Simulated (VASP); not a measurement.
Input of a VASP 6.6.1 run:

Contents of INCAR:

```
PREC = Accurate
ENCUT = 690
EDIFF = 1E-7
ISMEAR = 0
SIGMA = 0.1
LREAL = F
LASPH = T
NELM = 120
ALGO = Normal
ISIF = 3
LWAVE = F
LCHARG = F
GGA = PE
IBRION = 2
NSW = 90
EDIFFG = -0.04
GGA_COMPAT = F
NELMIN = 4
```

File KPOINTS:

```
regular mesh
0
Gamma
  6 6 2
```

The input POSCAR:

```
CoH4
1.0
    2.5132738494      0.0000000000      0.0000000000
   -0.1893318572      2.5066901121      0.0000000000
   -0.3623912505     -0.3729950580      9.6030716325
Co H
2 8
Direct
    0.2481791603      0.2290011626      0.7500461220
    0.7518208397      0.7709988374      0.2499538780
    0.2646145567      0.7447231801      0.8563605974
    0.2683268346      0.7868479730      0.3562960456
    0.2353075507      0.7552593430      0.1436152110
    0.2316259559      0.7131891857      0.6437303750
    0.7353854433      0.2552768199      0.1436394026
    0.7316731654      0.2131520270      0.6437039544
    0.7646924493      0.2447406570      0.8563847890
    0.7683740441      0.2868108143      0.3562696250
```

Potentials or basis: VASP PAW PBE potentials, release 64 (Co_sv, H).

Command:

```console
$ cat potpaw_PBE.64/Co_sv/POTCAR potpaw_PBE.64/H/POTCAR > POTCAR
$ mpirun -np 1 vasp_std > vasp.out
```

(1) Estimate the space group after relaxing (to 0.1 Å).

(2) Predict the band gap on the k mesh.

## Answers

(1) P-1 (No. 2).

(2) zero (bands 21 and 22 overlap by 2.65 eV).

Caveat: the k points lie up to 0.41 Å⁻¹ apart in the final cell, too coarse for converged energies and pressures of a metal; the run has no spin polarisation.

The PBE cell relaxation behind this (10 atoms in its input) took 6.7 min of wall time on one MPI rank of Intel Xeon Platinum 8259CL (Skylake/Cascade Lake). The host was shared, so the time is rough.
